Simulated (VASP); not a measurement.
# Ti2C: single point with PBEsol

The system is Ti2C.

```
CELL_PARAMETERS angstrom
1.54070 0.88952 4.81377
-1.54070 0.88952 4.81377
0.00000 -1.77905 4.81377
ATOMIC_POSITIONS crystal
Ti 0.50000 0.50000 0.50000
Ti 0.75450 0.75450 0.75450
C 0.24550 0.24550 0.24550
```

* Program: VASP 6.6.1
* Task: single point
* Functional: PBEsol
* Potentials or basis: VASP PAW PBE potentials, release 64 (Ti_sv, C)
* Cutoff: 520 eV
* k mesh: 18 × 18 × 18
* Occupations: gaussian, width 0.1 eV
* Spin: no spin polarisation
* Dipole correction: no
* Further INCAR settings: ALGO = Normal; EDIFF = 1e-06; NBANDS = 21

```yaml
Pressure: 13.8 GPa
Largest_force: 8.069 eV/Å
Band_gap_on_the_k_mesh: zero (bands 14 and 15 overlap by 2.00 eV)
```

Forces in eV/Å, atoms in the order of the input:
```
Ti   0.000  0.000  8.069
Ti   0.000  0.000 -7.445
C    0.000  0.000 -0.624
```

Stress tensor (GPa, compression positive):
```
21.06  0.00  0.00
 0.00 21.06  0.00
 0.00  0.00 -0.64
```

Levels at points of the mesh, in eV from the Fermi level:
```
           k point  band 11  band 12  band 13  band 14  band 15  band 16  band 17  band 18
(0.00, 0.00, 0.00)    -2.47    -2.18    -2.18    -1.26    -1.26     1.00     2.23     2.23
(0.50, 0.00, 0.00)    -3.36    -1.22    -1.10     0.69     1.06     1.49     2.18     2.38
(0.50, 0.50, 0.00)    -2.53    -1.50    -1.36    -0.23     0.95     1.20     2.13     2.26
(0.50, 0.50, 0.50)    -2.53    -2.28    -2.28    -1.22    -1.22     2.51     2.51     3.12
```

It took 34 min on 1 thread of Intel Xeon 8259CL, with other jobs on the host, peak memory 0.58 GiB.

Caveat: the stress differs along the axes, from -1 to 21 GPa; the PAW data sets were made with another functional, which shifts forces and pressure a little.
